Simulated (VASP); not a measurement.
CsYbF6:

```
CELL_PARAMETERS angstrom
5.40121 0.00000 0.00000
-0.51769 5.37634 0.00000
-0.51769 -0.56992 5.34605
ATOMIC_POSITIONS crystal
Cs 0.50000 0.50000 0.50000
F 0.67890 0.80360 0.08130
F 0.08130 0.67890 0.80360
F 0.80360 0.08130 0.67890
F 0.32110 0.19640 0.91870
F 0.91870 0.32110 0.19640
F 0.19640 0.91870 0.32110
Yb 0.00000 0.00000 0.00000
```

Base run:

* Program: VASP 6.6.1
* Functional: PBE
* Potentials or basis: VASP PAW PBE potentials, release 64 (Cs_sv, F, Yb)
* Cutoff: 800 eV
* k mesh: 4 × 4 × 4
* Occupations: gaussian, width 0.0138 eV
* Spin: collinear spin, ferromagnetic start
* Starting moments: [0.02, 0.31, 0.31, 0.31, 0.31, 0.31, 0.31, 1.35] μB

Its results: band gap on the k mesh 0.22 eV (least direct gap 0.26 eV); pressure 1.7 GPa; largest force 0.293 eV/Å.

**Question.** The run is repeated on the same cell with these changes: spin from collinear spin, ferromagnetic start to no spin polarisation; further incar settings from ALGO = All; EDIFF = 1e-06; NBANDS = 52 to ALGO = All; EDIFF = 1e-06; NBANDS = 48. What comes out?

**Answer.** Band gap on the k mesh zero (an odd number of electrons rules out a gap without spin polarisation); pressure 2.3 GPa; largest force 0.530 eV/Å.

Caveats: spin-orbit coupling is left out, which moves the levels of the heavy elements; an odd number of electrons without spin polarisation forces a metal (at least some runs); a magnetic or distorted state may lie lower (at least some runs).

A k mesh can miss the band edges.

Timing: of two timed runs behind this (PBE single point; inputs of 8 atoms), the shorter needed 11 min of wall time and the longer 16 min, on 4 MPI ranks of Intel Xeon 6975P-C (Granite Rapids) or Intel Xeon Platinum 8259CL (Skylake/Cascade Lake). Launch command: `mpirun -np 4 vasp_std > vasp.out`. The hosts were shared with other jobs, which can slow a run.
